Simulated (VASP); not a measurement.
A run of VASP 6.6.1 is set up as follows.

The input INCAR:

```
SYSTEM = TcN2
PREC     = Accurate       ! precision mode
ENCUT    = 600            ! plane-wave cutoff, eV
EDIFF    = 1E-6           ! SCF threshold, eV
ISMEAR   = -1             ! smearing method
SIGMA    = 0.1            ! smearing width, eV
LREAL    = .FALSE.        ! projectors in reciprocal space
LASPH    = .TRUE.         ! aspherical terms in the spheres
NELM     = 120            ! most SCF steps
ALGO     = Normal         ! electronic algorithm
ISIF     = 2              ! what is computed and relaxed
LWAVE    = .FALSE.        ! write WAVECAR
LCHARG   = .FALSE.        ! write CHGCAR
GGA      = PE             ! functional
IVDW     = 12             ! dispersion correction
NBANDS   = 18             ! bands
GGA_COMPAT= .FALSE.
```

Contents of KPOINTS:

```
regular mesh
0
G
  8 8 8
  0 0 0
```

The input POSCAR:

```
TcN2
1.0
    0.0000000000      2.4660879865      2.4660879865
    2.4660879865      0.0000000000      2.4660879865
    2.4660879865      2.4660879865      0.0000000000
Tc N
1 2
Direct
    0.0000000000      0.0000000000      0.0000000000
    0.7500000000      0.7500000000      0.7500000000
    0.2500000000      0.2500000000      0.2500000000
```

Potentials or basis: VASP PAW PBE potentials, release 64 (Tc_pv, N).

The run is started by

```console
$ cat potpaw_PBE.64/Tc_pv/POTCAR potpaw_PBE.64/N/POTCAR > POTCAR
$ mpirun -np 1 vasp_std > vasp.out
```

Predict the pressure.

-17.0 GPa.

Estimate the dispersion energy per atom.

-0.283 eV.

What does it give for the band gap on the k mesh?

Zero (an odd number of electrons rules out a gap without spin polarisation).

Caveat: the cell stands under tension; an odd number of electrons without spin polarisation forces a metal; a magnetic or distorted state may lie lower.

Run time: the PBE+D3(BJ) single point behind this (3 atoms in its input) needed 14 s of wall time on one MPI rank of Intel Xeon 8481C. The host was shared, so the time is rough.
